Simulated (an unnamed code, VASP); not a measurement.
## Two plane-wave programs on Cd

```
CELL_PARAMETERS angstrom
5.34378 0.00000 0.00000
-2.67189 4.62785 0.00000
0.00000 0.00000 3.21465
ATOMIC_POSITIONS crystal
Cd 0.00000 0.00000 0.00000
Cd 0.33333 0.66667 0.50000
Cd 0.66667 0.33333 0.50000
```

Alike in both runs: task single point; functional PBE; k mesh 9 × 9 × 13; occupations fermi-dirac, width 0.1 eV; no spin polarisation.

|  | VASP | unnamed code |
| --- | --- | --- |
| version | VASP 6.6.1 | unnamed code |
| potentials or method | VASP PAW PBE potentials, release 64 (Cd) | plane waves (420 eV) with PAW, scalar-relativistic |
| plane-wave cutoff (eV) | 520 | 420 |
| valence electrons in the cell | 36 | 60 |

```csv
,VASP,unnamed code,unnamed code less VASP
pressure (GPa),-2.7,-2.8,-0.13
```

VASP's potentials hold 36 valence electrons a cell and the unnamed code's 60, so a difference there can come from the potentials and not from the codes.
